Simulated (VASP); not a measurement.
# KH2 (C2/m) in VASP: single point with PBE

Aim: the single point of KH2 with PBE.

Program: VASP 6.6.1. These are calculated values, not measurements. Logs are shortened: lines on timing, memory, paths and dates and some standing lists are left out, and cuts for length are marked.

### Step 1. The cell of the first run

The structure is monoclinic, space group C2/m (No. 12). Conventional cell: a = 7.874 Å, b = 5.112 Å, c = 5.653 Å, α = 90.00°, β = 91.91°, γ = 90.00°. K (site symmetry m) has 11 H at 2.80 to 3.45 Å within 3.7 Å. H (site symmetry m) has 1 H at 0.76 Å within 1.0 Å. H (site symmetry m) has 6 H at 2.45 to 3.34 Å and 5 K at 2.80 to 2.86 Å within 3.4 Å.

### Step 2. Single point, PBE

Input file INCAR:

```
  PREC = Accurate
  ENCUT = 500
  EDIFF = 1E-6
  ISMEAR = 1
  SIGMA = 0.02
  LREAL = F
  LASPH = T
  NELM = 120
  ALGO = Normal
  ISIF = 2
  LWAVE = F
  LCHARG = T
  GGA = PE
  LELF = T
  LVHAR = T
  NBANDS = 20
  GGA_COMPAT = F
```

Input file KPOINTS:

```
Automatic mesh
0
Gamma
  6 6 4
```

Input file POSCAR:

```
KH2
1.0
    3.9370311416     -2.5558288535      0.0012970315
    3.9370311416      2.5558288535      0.0012970315
   -0.1899977031      0.0000000000      5.6495770785
K H
2 4
Direct
    0.8280571444      0.8280571444      0.7475571094
    0.1719428556      0.1719428556      0.2524428906
    0.5389340203      0.5389340203      0.0419238700
    0.1838001199      0.1838001199      0.7481302874
    0.4610659797      0.4610659797      0.9580761300
    0.8161998801      0.8161998801      0.2518697126
```

Potentials or basis: VASP PAW PBE potentials, release 64 (K_sv, H).

Launch:

```
$ cat potpaw_PBE.64/K_sv/POTCAR potpaw_PBE.64/H/POTCAR > POTCAR
$ mpirun -np 1 vasp_std > vasp.out
```

OUTCAR:

```text
PREC = Accurate
   ENCUT = 500
   EDIFF = 1E-6
   ISMEAR = 1
   LREAL = F
   LASPH = T
   NELM = 120
   ISIF = 2
   GGA = PE

 ion  position               nearest neighbor table
   1  0.828  0.828  0.748-
   2  0.172  0.172  0.252-
   3  0.539  0.539  0.042-   5 0.76
   4  0.184  0.184  0.748-
   5  0.461  0.461  0.958-   3 0.76
   6  0.816  0.816  0.252-

  LATTYP: Found a base centered monoclinic cell.
 ALAT       =     7.8740627105
 B/A-ratio  =     0.6491766569
 C/A-ratio  =     0.7178976388
 COS(beta)  =    -0.0332821677

  Lattice vectors:

 A1 = (   3.9370311416,  -2.5558288535,   0.0012970315)
 A2 = (   3.9370311416,   2.5558288535,   0.0012970315)
 A3 = (  -0.1899977031,   0.0000000000,   5.6495770785)

Analysis of symmetry for initial positions (statically):
=====================================================================
 Subroutine PRICEL returns:
 Original cell was already a primitive cell.

 Routine SETGRP: Setting up the symmetry group for a
 base centered monoclinic supercell.

 Subroutine GETGRP returns: Found  4 space group operations
 (whereof  4 operations were pure point group operations)
 out of a pool of  4 trial point group operations.

The static configuration has the point symmetry C_2h.

Analysis of symmetry for dynamics (positions and initial velocities):
=====================================================================
 Subroutine PRICEL returns:
 Original cell was already a primitive cell.

 Routine SETGRP: Setting up the symmetry group for a
 base centered monoclinic supercell.

 Subroutine GETGRP returns: Found  4 space group operations
 (whereof  4 operations were pure point group operations)
 out of a pool of  4 trial point group operations.

The dynamic configuration has the point symmetry C_2h.

 Subroutine INISYM returns: Found  4 space group operations
 (whereof  4 operations are pure point group operations),
 and found     1 'primitive' translations

----------------------------------------------------------------------------------------

                                     Primitive cell

  volume of cell :     113.6976

  direct lattice vectors                    reciprocal lattice vectors
     3.937031142 -2.555828853  0.001297032     0.126997842 -0.195631253  0.004270992
     3.937031142  2.555828853  0.001297032     0.126997842  0.195631253  0.004270992
    -0.189997703  0.000000000  5.649577079    -0.000058312  0.000000000  0.177002439

  length of vectors
     4.693876545  4.693876545  5.652771028     0.233277261  0.233277261  0.177002448

  position of ions in fractional coordinates (direct lattice)
     0.828057144  0.828057144  0.747557109
     0.171942856  0.171942856  0.252442891
     0.538934020  0.538934020  0.041923870
     0.183800120  0.183800120  0.748130287
     0.461065980  0.461065980  0.958076130
     0.816199880  0.816199880  0.251869713

  ion indices of the primitive-cell ions
   primitive index   ion index
                 1           1
                 2           2
                 3           3
                 4           4
                 5           5
                 6           6

----------------------------------------------------------------------------------------

 KPOINTS: Automatic mesh

Automatic generation of k-mesh.
 Grid dimensions read from file:
 generate k-points for:    6    6    4

 Generating k-lattice:

  Cartesian coordinates                     Fractional coordinates (reciprocal lattice)
     0.021166307 -0.032605209  0.000711832     0.166666667 -0.000000000  0.000000000
     0.021166307  0.032605209  0.000711832    -0.000000000  0.166666667  0.000000000
    -0.000014578  0.000000000  0.044250610    -0.000000000 -0.000000000  0.250000000

  Length of vectors
     0.038879543  0.038879543  0.044250612

  Shift w.r.t. Gamma in fractional coordinates (k-lattice)
     0.000000000  0.000000000  0.000000000

 Subroutine IBZKPT returns following result:
 ===========================================

 Found     47 irreducible k-points:

 Following reciprocal coordinates:
            Coordinates               Weight
  0.000000  0.000000  0.000000      1.000000
  0.166667 -0.000000 -0.000000      4.000000
  0.333333 -0.000000 -0.000000      4.000000
  0.500000 -0.000000 -0.000000      2.000000
  0.166667  0.166667 -0.000000      2.000000
  0.333333  0.166667 -0.000000      4.000000
[... 16 lines left out ...]
 -0.333333  0.166667  0.250000      4.000000
 -0.166667  0.166667  0.250000      4.000000
 [... further k-points ...]
   k-points           NKPTS =     47   k-points in BZ     NKDIM =     47   number of bands    NBANDS=     20
   number of dos      NEDOS =    301   number of ions     NIONS =      6
   total plane-waves  NPLWV =  54432
   dimension x,y,z NGX =    36 NGY =   36 NGZ =   42
   dimension x,y,z NGXF=    72 NGYF=   72 NGZF=   84
   ions per type =               2   4
   NGX,Y,Z   is equivalent  to a cutoff of  12.75, 12.75, 12.35 a.u.
   NGXF,Y,Z  is equivalent  to a cutoff of  25.50, 25.50, 24.70 a.u.
 SYSTEM =  unknown system
   PREC   = accura    normal or accurate (medium, high low for compatibility)
   ISTART =      0    job   : 0-new  1-cont  2-samecut
   ICHARG =      2    charge: 1-file 2-atom 10-const
   ISPIN  =      1    spin polarized calculation?
   LNONCOLLINEAR =      F non collinear calculations
   LSORBIT =      F    spin-orbit coupling
   LASPH  =      T    aspherical Exc in radial PAW
   ENCUT  =  500.0 eV  36.75 Ry    6.06 a.u.   8.56  8.56 10.31*2*pi/ulx,y,z
   NELM   =    120;   NELMIN=  2; NELMDL= -5     # of ELM steps
   EDIFF  = 0.1E-05   stopping-criterion for ELM
   LREAL  =      F    real-space projection
   EDIFFG = 0.1E-04   stopping-criterion for IOM
   NSW    =      0    number of steps for IOM
   IBRION =     -1    ionic relax: 0-MD 1-quasi-New 2-CG
   NFREE  =      0    steps in history (QN), initial steepest desc. (CG)
   ISIF   =      2    stress and relaxation
   ISYM   =      2    0-nonsym 1-usesym 2-fastsym
   POTIM  = 0.5000    time-step for ionic-motion
   TEBEG  =    0.0;   TEEND  =   0.0 temperature during run
   PSTRESS=    0.0 pullay stress
   NELECT =      22.0000    total number of electrons
   NUPDOWN=      -1.0000    fix difference up-down
   EMIN   =  10.00;   EMAX   =-10.00  energy-range for DOS
   EFERMI =   0.00;   METHOD = LEGACY
   ISMEAR =     1;   SIGMA  =   0.02  broadening in eV -4-tet -1-fermi 0-gaus
   EFERMI_NEDOS =   21; number of points for ismear=-14 and -15
   IALGO  =     38    algorithm
   IMIX   =      4    mixing-type and parameters
     AMIX     =   0.40;   BMIX     =  1.00
     AMIX_MAG =   1.60;   BMIX_MAG =  1.00
  volume/ion in A,a.u.               =      18.95       127.88
  Fermi-wavevector in a.u.,A,eV,Ry     =   0.946888  1.789359 12.198941  0.896597
  Thomas-Fermi vector in A             =   2.074929
   LORBIT       =      0    0 simple, 1 ext, 2 COOP (PROOUT), +10 PAW based schemes
   GGA     = PE    functional components
   LHFCALC =     F    Hartree Fock is set to
   AEXX    =    0.0000 exact exchange contribution
   IVDW    =     0    specifies the selected vdW correction
   LEPSILON=     F    determine dielectric tensor
   LRPA    =     F    only Hartree local field effects (RPA)
 non-spin polarized calculation
 Methfessel and Paxton  Order N= 1 SIGMA  =   0.02
  energy-cutoff  :      500.00
  volume of cell :      113.70
 maximum number of plane-waves:      2910
 NGX is ok and might be reduce to    36

 number of electron      22.0000001 magnetization

 Free energy of the ion-electron system (eV)
  ---------------------------------------------------
  ext. energy  EPLUGINS =         0.00000000
  ---------------------------------------------------
  free energy    TOTEN  =       -16.27952146 eV

  energy without entropy =      -16.27959881  energy(sigma->0) =      -16.27954724

 E-fermi :  -1.7610     XC(G=0):  -6.8023

 val. band max:       -1.7726052797   @ k =  -0.3333   0.3333   0.5000
 cond. band min:       1.4617810015   @ k =   0.5000  -0.0000   0.5000
 fundamental gap:      3.2343862812
 Fermi energy:        -1.7609611185

 k-point     1 :       0.0000    0.0000    0.0000
  band No.  band energies     occupation
      1     -30.9306      2.00000
      2     -30.8942      2.00000
      3     -14.5357      2.00000
      4     -14.4527      2.00000
      5     -14.4398      2.00000
      6     -14.3729      2.00000
[... 12 lines left out ...]
     19       5.6936      0.00000
     20       6.7982      0.00000

 k-point     2 :       0.1667   -0.0000   -0.0000
  band No.  band energies     occupation
      1     -30.9281      2.00000
      2     -30.8957      2.00000
      3     -14.5203      2.00000
      4     -14.4625      2.00000
      5     -14.4486      2.00000
      6     -14.3805      2.00000
[... 12 lines left out ...]
     19       6.1296      0.00000
     20       6.7720      0.00000

 k-point     3 :       0.3333   -0.0000   -0.0000
  band No.  band energies     occupation
      1     -30.9219      2.00000
      2     -30.8999      2.00000
      3     -14.4912      2.00000
      4     -14.4821      2.00000
      5     -14.4623      2.00000
      6     -14.4045      2.00000
[... 12 lines left out ...]
     19       6.0777      0.00000
     20       6.7635      0.00000

 k-point     4 :       0.5000   -0.0000   -0.0000
  band No.  band energies     occupation
      1     -30.9175      2.00000
      2     -30.9033      2.00000
      3     -14.4991      2.00000
      4     -14.4881      2.00000
      5     -14.4448      2.00000
      6     -14.4125      2.00000
[... 429 lines left out ...]
 k-point    23 :      -0.3333    0.1667    0.2500
  band No.  band energies     occupation
      1     -30.9154      2.00000
      2     -30.9052      2.00000
      3     -14.5311      2.00000
      4     -14.4886      2.00000
      5     -14.4762      2.00000
      6     -14.3863      2.00000
[... 12 lines left out ...]
     19       6.4028      0.00000
     20       6.8668      0.00000

 k-point    24 :      -0.1667    0.1667    0.2500
  band No.  band energies     occupation
      1     -30.9202      2.00000
      2     -30.9022      2.00000
      3     -14.5237      2.00000
      4     -14.4683      2.00000
      5     -14.4452      2.00000
      6     -14.3929      2.00000
[... 12 lines left out ...]
     19       6.0060      0.00000
     20       6.8953      0.00000

 [... further k-points ...]

------------------------ aborting loop because EDIFF is reached ----------------------------------------

  FORCE on cell =-STRESS in cart. coord.  units (eV):
  Direction    XX          YY          ZZ          XY          YZ          ZX
  --------------------------------------------------------------------------------------
  -------------------------------------------------------------------------------------
  Total       -0.0635524     -0.0419152     -0.0541970      0.0000000      0.0000000     -0.0081819
  in kB       -0.8955528     -0.5906511     -0.7637198      0.0000000      0.0000000     -0.1152959
  external PRESSURE =      -0.7499746 kB  Pullay stress =       0.0000000 kB

 VOLUME and BASIS-vectors are now :
 -----------------------------------------------------------------------------
  energy-cutoff  :      500.00
  volume of cell :      113.70
      direct lattice vectors                 reciprocal lattice vectors
     3.937031142 -2.555828853  0.001297032     0.126997842 -0.195631253  0.004270992
     3.937031142  2.555828853  0.001297032     0.126997842  0.195631253  0.004270992
    -0.189997703  0.000000000  5.649577079    -0.000058312  0.000000000  0.177002439

 POSITION                                       TOTAL-FORCE (eV/Angst)
 -----------------------------------------------------------------------------------
      6.37814      0.00000      4.22553         0.000279      0.000000     -0.000504
      1.30593      0.00000      1.42664        -0.000279      0.000000      0.000504
      4.23563      0.00000      0.23825        -0.007365      0.000000     -0.005063
      1.30511      0.00000      4.22710        -0.000031      0.000000     -0.000201
      3.44843      0.00000      5.41392         0.007365      0.000000      0.005063
      6.37895      0.00000      1.42507         0.000031      0.000000      0.000201
 -----------------------------------------------------------------------------------
    total drift:                                0.000000      0.000000      0.000000

  FREE ENERGIE OF THE ION-ELECTRON SYSTEM (eV)
  ---------------------------------------------------
  free  energy   TOTEN  =       -16.2795214632 eV

  energy  without entropy=      -16.2795988073  energy(sigma->0) =      -16.27954724
```

It took 68 s on 1 thread of Intel Xeon 8481C, shared host; peak memory 0.27 GiB.

Results:

```yaml
Free_energy: -16.2795 eV
Pressure: -0.1 GPa
Largest_force: 0.009 eV/Å
Band_gap_on_the_k_mesh: 3.23 eV (least direct gap 3.30 eV)
```

Forces in eV/Å, atoms in the order of the input:
```
K    0.000  0.000 -0.001
K    0.000  0.000  0.001
H   -0.007  0.000 -0.005
H    0.000  0.000  0.000
H    0.007  0.000  0.005
H    0.000  0.000  0.000
```

A k mesh can miss the band edges.
